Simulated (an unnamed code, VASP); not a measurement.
## Hf5TiN6: VASP beside the unnamed code

```
CELL_PARAMETERS angstrom
5.41898 0.00000 0.00000
-2.70949 4.69298 0.00000
0.00000 0.00000 5.40777
ATOMIC_POSITIONS crystal
Hf 0.33333 0.66667 0.50000
Hf 0.66667 0.33333 0.50000
Hf 0.00000 0.66903 0.00000
Hf 0.66903 0.00000 0.00000
Hf 0.33097 0.33097 0.00000
Ti 0.00000 0.00000 0.50000
N 0.00000 0.33048 0.74752
N 0.66952 0.66952 0.74752
N 0.33048 0.00000 0.74752
N 0.00000 0.33048 0.25248
N 0.66952 0.66952 0.25248
N 0.33048 0.00000 0.25248
```

Alike in both runs: functional PBE; k mesh 12 × 12 × 8; occupations gaussian, width 0.1 eV; no spin polarisation.

The unnamed code relaxed the structure, and its values are those at the end. VASP's run is a single point on that final structure, the one shown.

```csv
,VASP,unnamed code
version,VASP 6.6.1,unnamed code
potentials or method,"VASP PAW PBE potentials, release 64 (Hf_pv, Ti_sv, N), cutoff 520 eV","scalar-relativistic, plane waves, PAW"
valence electrons in the cell,92,172
```

```tsv
	VASP	unnamed code	unnamed code less VASP
gap on the k mesh at the Fermi level (eV)	none	none	-
pressure (GPa)	-1.9	0.0	+1.90
rms of the force components (eV/Å)	0.029	0.002	-0.0271
```

A gap of «none» marks a metal or a gap that the smearing closes. With one functional, cell and mesh, what is left measures potentials, basis and numerics. VASP's potentials hold 92 valence electrons a cell and the unnamed code's 172, so a difference there can come from the potentials and not from the codes.

Neither program's run includes spin-orbit coupling.

How long it took:

|  | VASP | unnamed code |
| --- | --- | --- |
| wall time | not given | 6.8 min |
| run on | 1 core | 1 thread |
| processor | Intel Xeon Platinum 8559C (Emerald Rapids) | Intel Xeon 6975P-C (Granite Rapids) |
| launch command | `mpirun -np 1 vasp_std > vasp.out` | `dft run input.yaml --threads 1 --pin off --max-ram 2560MiB --backend cpu --events-out ev --progress --plain --runs-dir out` |

Each time is that of a single run on a shared host, so it is rough. The unnamed code's time covers its whole relaxation, of 4 steps. The unnamed code was a development build. These times show the scale of the cost.
